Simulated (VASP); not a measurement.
**ZrNb2N4: single point with PBE**

Crystal: ZrNb2N4.

```
Zr Nb N
1.0
     3.32581    0.00000    0.00000
     0.00000    4.69498    3.00103
     0.00000   -4.69498    3.00103
Zr Nb N
1 2 4
Direct
  0.00000 0.22426 0.22426
  0.50000 0.56950 0.87901
  0.50000 0.87901 0.56950
  0.00000 0.45978 0.98892
  0.50000 0.48302 0.48302
  0.50000 0.96552 0.96552
  0.00000 0.98892 0.45978
```

The cell was generated, and may not be a known phase.

| Property | Result |
| --- | --- |
| Program | VASP 6.6.1 |
| Task | single point |
| Functional | PBE |
| Potentials or basis | VASP PAW PBE potentials, release 64 (Zr_sv, Nb_sv, N) |
| Cutoff | 600 eV |
| k mesh | 4 × 3 × 3 |
| Occupations | gaussian, width 0.15 eV |
| Spin | no spin polarisation |

```
Pressure               : -0.3 GPa
Largest force          : 0.029 eV/Å
Band gap on the k mesh : zero (bands 29 and 30 overlap by 0.43 eV)
```

Forces on the atoms (eV/Å):
```
Zr   0.000  0.000  0.002
Nb   0.000  0.001  0.003
Nb   0.000 -0.001  0.003
N    0.000  0.029 -0.001
N    0.000  0.000  0.019
N    0.000  0.000 -0.023
N    0.000 -0.029 -0.001
```

Stress tensor (GPa, compression positive):
```
-0.34  0.00  0.00
 0.00 -0.30  0.00
 0.00  0.00 -0.24
```

Levels at points of the mesh, in eV from the Fermi level:
```tsv
k point	band 25	band 26	band 27	band 28	band 29	band 30	band 31	band 32	band 33	band 34
(0.00, 0.00, 0.00)	-4.30	-3.88	-2.86	-1.75	-1.68	0.08	0.42	1.19	1.92	2.03
(0.50, 0.00, 0.00)	-4.13	-3.32	-3.01	-2.31	-0.54	-0.17	0.13	0.26	1.02	1.36
```

Wall time 83 s on 1 thread of Intel Xeon 8481C, on a shared host, peak memory 0.26 GiB.

Caveat: the k points lie up to 0.47 Å⁻¹ apart.
